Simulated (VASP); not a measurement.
# La2O3 (P-62m) in VASP: a series of runs, part 2 of 2

VASP 6.6.1. Earlier steps stand in the parts before.

### Step 3. Single point, LDA

The input, INCAR:

```
ALGO = Normal
EDIFF = 1E-6
ENCUT = 600
GGA = CA
GGA_COMPAT = False
ISIF = 2
ISMEAR = 0
LASPH = True
LCHARG = False
LMAXMIX = 6
LREAL = False
LWAVE = False
NBANDS = 28
NELM = 200
PREC = Accurate
SIGMA = 0.01
```

The input, KPOINTS:

```
k-points
0
Gamma
  4 4 6
```

The input, POSCAR:

```
La2O3
1.0
    6.2667800000      0.0000000000      0.0000000000
   -3.1333900000      5.4271910000      0.0000000000
    0.0000000000      0.0000000000      3.2997660000
La O
2 3
Direct
    0.3333333333      0.6666666667      0.5000000000
    0.6666666667      0.3333333333      0.5000000000
    0.4919860000      0.4919860000      0.0000000000
    0.0000000000      0.5080140000      0.0000000000
    0.5080140000      0.0000000000      0.0000000000
```

Potentials or basis: VASP PAW LDA potentials, release 64 (La, O).

Started as:

```sh
$ cat potpaw_LDA.64/La/POTCAR potpaw_LDA.64/O/POTCAR > POTCAR
$ mpirun -np 1 vasp_std > vasp.out
```

OUTCAR:

```text
EDIFF = 1E-6
   ENCUT = 600
   GGA = CA
   ISIF = 2
   ISMEAR = 0
   LASPH = True
   LREAL = False
   NELM = 200
   PREC = Accurate

 ion  position               nearest neighbor table
   1  0.333  0.667  0.500-   4 2.45   4 2.45   3 2.45   3 2.45   5 2.45   5 2.45   2 3.62   2 3.62
                             2 3.62
   2  0.667  0.333  0.500-   3 2.45   3 2.45   4 2.45   4 2.45   5 2.45   5 2.45   1 3.62   1 3.62
                             1 3.62
   3  0.492  0.492  0.000-   2 2.45   2 2.45   1 2.45   1 2.45
   4  0.000  0.508  0.000-   1 2.45   1 2.45   2 2.45   2 2.45
   5  0.508  0.000  0.000-   2 2.45   2 2.45   1 2.45   1 2.45

  LATTYP: Found a hexagonal cell.
 ALAT       =     6.2667800000
 C/A-ratio  =     0.5265488816

  Lattice vectors:

 A1 = (   6.2667800000,   0.0000000000,   0.0000000000)
 A2 = (  -3.1333900000,   5.4271910000,   0.0000000000)
 A3 = (   0.0000000000,   0.0000000000,   3.2997660000)

Analysis of symmetry for initial positions (statically):
=====================================================================
 Subroutine PRICEL returns:
 Original cell was already a primitive cell.
[... 168 lines left out ...]

 val. band max:        3.0870177987   @ k =   0.0000   0.0000   0.5000
 cond. band min:       4.4694985555   @ k =   0.0000   0.0000   0.0000
 fundamental gap:      1.3824807568
 Fermi energy:         3.1624349462

 k-point     1 :       0.0000    0.0000    0.0000
  band No.  band energies     occupation
      1     -27.2850      2.00000
      2     -27.0545      2.00000
      3     -14.1960      2.00000
      4     -14.1960      2.00000
      5     -12.4623      2.00000
      6     -10.8485      2.00000
[... 485 lines left out ...]
     27       7.6161      0.00000
     28       7.7293      0.00000

------------------------ aborting loop because EDIFF is reached ----------------------------------------

  FORCE on cell =-STRESS in cart. coord.  units (eV):
  Direction    XX          YY          ZZ          XY          YZ          ZX
  --------------------------------------------------------------------------------------
  -------------------------------------------------------------------------------------
  Total       -1.2732704     -1.2732706     -4.5330347     -0.0000000      0.0000000      0.0000000
  in kB      -18.1772650    -18.1772672    -64.7138036     -0.0000000      0.0000000      0.0000000
  external PRESSURE =     -33.6894453 kB  Pullay stress =       0.0000000 kB

 VOLUME and BASIS-vectors are now :
 -----------------------------------------------------------------------------
  energy-cutoff  :      600.00
  volume of cell :      112.23
      direct lattice vectors                 reciprocal lattice vectors
     6.266780000  0.000000000  0.000000000     0.159571582  0.092128691  0.000000000
    -3.133390000  5.427191000  0.000000000     0.000000000  0.184257381  0.000000000
     0.000000000  0.000000000  3.299766000     0.000000000  0.000000000  0.303051792

 POSITION                                       TOTAL-FORCE (eV/Angst)
 -----------------------------------------------------------------------------------
     -0.00000      3.61813      1.64988         0.000000     -0.000000      0.000000
      3.13339      1.80906      1.64988        -0.000000     -0.000000      0.000000
      1.54158      2.67010      0.00000         0.036392      0.063032     -0.000000
     -1.59181      2.75709      0.00000         0.036392     -0.063032      0.000000
      3.18361      0.00000      0.00000        -0.072783     -0.000000     -0.000000
 -----------------------------------------------------------------------------------
    total drift:                               -0.000001      0.000000     -0.000000

  FREE ENERGIE OF THE ION-ELECTRON SYSTEM (eV)
  ---------------------------------------------------
  free  energy   TOTEN  =       -44.3996280258 eV

  energy  without entropy=      -44.3996280258  energy(sigma->0) =      -44.39962803
```

stdout:

```text
POSCAR found type information on POSCAR LaO
 POSCAR found :  2 types and       5 ions
 scaLAPACK will be used
 LDA part: xc-table for (Slater(with rela. corr.)+CA(PZ))
 , standard interpolation
 POSCAR, INCAR and KPOINTS ok, starting setup
 FFT: planning ... GRIDC
 FFT: planning ... GRID_SOFT
 FFT: planning ... GRID
 WAVECAR not read
 entering main loop
```

Wall time 73 s (1 thread of Intel Xeon 8481C, shared host); peak memory 0.24 GiB.

Results:

```yaml
Free_energy: -44.3996 eV
Pressure: -3.4 GPa
Largest_force: 0.073 eV/Å
Band_gap_on_the_k_mesh: 1.38 eV (least direct gap 1.90 eV)
```

Forces in eV/Å, atoms in the order of the input:
```
La   0.000  0.000  0.000
La   0.000  0.000  0.000
O    0.036  0.063  0.000
O    0.036 -0.063  0.000
O   -0.073  0.000  0.000
```

Levels at points of the mesh, in eV from the valence-band top:
| k point | band 17 | band 18 | band 19 | band 20 | band 21 | band 22 | band 23 | band 24 |
| --- | --- | --- | --- | --- | --- | --- | --- | --- |
| (0.00, 0.00, 0.00) | -1.03 | -1.03 | -0.74 | -0.52 | 1.38 | 3.32 | 3.86 | 3.86 |
| (0.50, 0.00, 0.00) | -1.70 | -1.20 | -1.17 | -0.98 | 2.56 | 3.37 | 4.12 | 4.18 |
| (0.00, 0.00, 0.50) | -1.22 | -1.22 | -0.34 | 0.00 | 4.11 | 4.15 | 4.21 | 4.27 |
| (0.50, 0.00, 0.50) | -1.62 | -1.43 | -0.70 | -0.65 | 4.14 | 4.22 | 4.25 | 4.28 |

Caveat: the cell stands under tension; spin-orbit coupling is left out, which moves the levels of the heavy elements. A k mesh can miss the band edges.

### Step 4. Single point, LDA

The input, INCAR:

```
PREC = Accurate ; ENCUT = 600
EDIFF = 1E-6 ; ISMEAR = 0
SIGMA = 0.01 ; LREAL = False
LASPH = True ; NELM = 200
ALGO = Normal ; ISIF = 2
LWAVE = False ; LCHARG = False
NBANDS = 28 ; GGA_COMPAT = False
LMAXMIX = 6
```

The input, KPOINTS:

```
regular mesh
0
Gamma
  3 3 4
```

POSCAR is that of step 3.

Started as:

```sh
$ cat potpaw_LDA.64/La/POTCAR potpaw_LDA.64/O/POTCAR > POTCAR
$ mpirun -np 1 vasp_std > vasp.out
```

Run time: 31 s. Hardware: 1 thread of Intel Xeon 8481C, shared host; peak memory 0.22 GiB.

Results (log left out):

```yaml
Free_energy: -44.3970 eV
Pressure: -3.3 GPa
Largest_force: 0.073 eV/Å
Band_gap_on_the_k_mesh: 1.38 eV (least direct gap 1.90 eV)
```

Forces in eV/Å, atoms in the order of the input:
```
La   0.000  0.000  0.000
La   0.000  0.000  0.000
O    0.036  0.063  0.000
O    0.036 -0.063  0.000
O   -0.073  0.000  0.000
```

Stress tensor (GPa, compression positive):
```
-1.80  0.00  0.00
 0.00 -1.80  0.00
 0.00  0.00 -6.45
```

Levels at points of the mesh, in eV from the valence-band top:
```csv
k point,band 17,band 18,band 19,band 20,band 21,band 22,band 23,band 24
"(0.00, 0.00, 0.00)",-1.03,-1.03,-0.74,-0.52,1.38,3.32,3.85,3.85
"(0.00, 0.00, 0.50)",-1.22,-1.22,-0.34,0.00,4.11,4.15,4.21,4.26
```

Caveat: the k points lie up to 0.48 Å⁻¹ apart; spin-orbit coupling is left out, which moves the levels of the heavy elements.

### Step 5. The runs side by side

```csv
k mesh,gap on the mesh (eV),pressure (GPa),largest force (eV/Å)
2 × 2 × 3,1.82,-3.4,0.07
4 × 4 × 6,1.38,-3.4,0.07
3 × 3 × 4,1.38,-3.3,0.07
```

Alike in all rows: task single point; level LDA; potentials or basis VASP PAW LDA potentials, release 64 (La, O); no spin polarisation; cell as given; cutoff (eV) 600; smearing gaussian 0.01 eV.

Caveats: some runs use coarse meshes; spin-orbit coupling is left out, which moves the levels of the heavy elements; the cell stands under tension (at least some runs).

Total energies depend on the potentials used, so only differences within one code and one set of settings carry meaning.
